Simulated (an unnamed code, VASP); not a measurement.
# Mn in VASP and in the unnamed code

```
CELL_PARAMETERS angstrom
2.47479 0.00000 0.00000
0.00000 2.47479 0.00000
0.00000 0.00000 3.43682
ATOMIC_POSITIONS crystal
Mn 0.00000 0.00000 0.00000
Mn 0.50000 0.50000 0.50000
```

Alike in both runs: task single point; functional PBEsol; k mesh 21 × 21 × 15; occupations fermi-dirac, width 0.05 eV; collinear spin.

|  | VASP | unnamed code |
| --- | --- | --- |
| version | VASP 6.6.1 | unnamed code |
| potentials or method | VASP PAW PBE potentials, release 64 (Mn_pv) | plane waves (420 eV) with PAW, scalar-relativistic |
| plane-wave cutoff (eV) | 520 | 420 |
| valence electrons in the cell | 26 | 30 |

The unnamed code gave:

```
net moment per atom (μB)                                      : 0.00
size of the moment on the site where the two differ most (μB) : 0.92
```

**Question.** Which values does VASP return?

**Answer.** net moment per atom (μB): 0.00; size of the moment on the site where the two differ most (μB): 0.99.

VASP's potentials were made for PBE, not for PBEsol, and the unnamed code warns of the same on its side. Site moments also hang on the region over which each program counts them. VASP's potentials hold 26 valence electrons a cell and the unnamed code's 30, so a difference there can come from the potentials and not from the codes.

How long it took:

- unnamed code: 18 s of wall time on 2 threads of an Intel Xeon Platinum 8259CL (Skylake/Cascade Lake).

Each run was timed once on a shared host, so it is rough. A run may also have computed things that aren't shown. The unnamed code was a development build. These times show the scale of the cost.
